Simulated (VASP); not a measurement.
This VASP 6.6.1 run on PbSe needs a look.

INCAR

```
ISMEAR = -5 ; SIGMA = 0.03
LWAVE = True ; LCHARG = False
NBANDS = 22 ; PREC = Accurate
LASPH = True ; LREAL = False
ALGO = Normal ; EDIFF = 1E-6
NELM = 70 ; GGA_COMPAT = False
ENCUT = 280 ; EFERMI = MIDGAP
GGA = PE
```

Contents of KPOINTS:

```
Automatic mesh
0
Gamma
  1 1 1
  0 0 0
```

The input POSCAR:

```
PbSe
1.0
    0.0000000000      3.0606500000      3.0606500000
    3.0606500000      0.0000000000      3.0606500000
    3.0606500000      3.0606500000      0.0000000000
Pb Se
1 1
Direct
    0.0000000000      0.0000000000      0.0000000000
    0.5000000000      0.5000000000      0.5000000000
```

Potentials or basis: VASP PAW PBE potentials, release 64 (Pb_d, Se).

Run with:

```bash
$ cat potpaw_PBE.64/Pb_d/POTCAR potpaw_PBE.64/Se/POTCAR > POTCAR
$ mpirun -np 1 vasp_std > vasp.out
```

OUTCAR:

```text
ISMEAR = -5
   PREC = Accurate
   LASPH = True
   LREAL = False
   EDIFF = 1E-6
   NELM = 70
   ENCUT = 280
   EFERMI = MIDGAP
   GGA = PE

|       ---->  I REFUSE TO CONTINUE WITH THIS SICK JOB ... BYE!!! <----       |
|                                                                             |
 -----------------------------------------------------------------------------
```

On the terminal:

```text
POSCAR found type information on POSCAR PbSe
 POSCAR found :  2 types and       2 ions
[... 17 lines left out ...]

1
```

Task: Diagnose the run.

Result: The program refused the input. The input holds a flaw that was put in on purpose: tetrahedra on too few k points (ISMEAR = -5; KPAR = left out; k = 1 × 1 × 1).
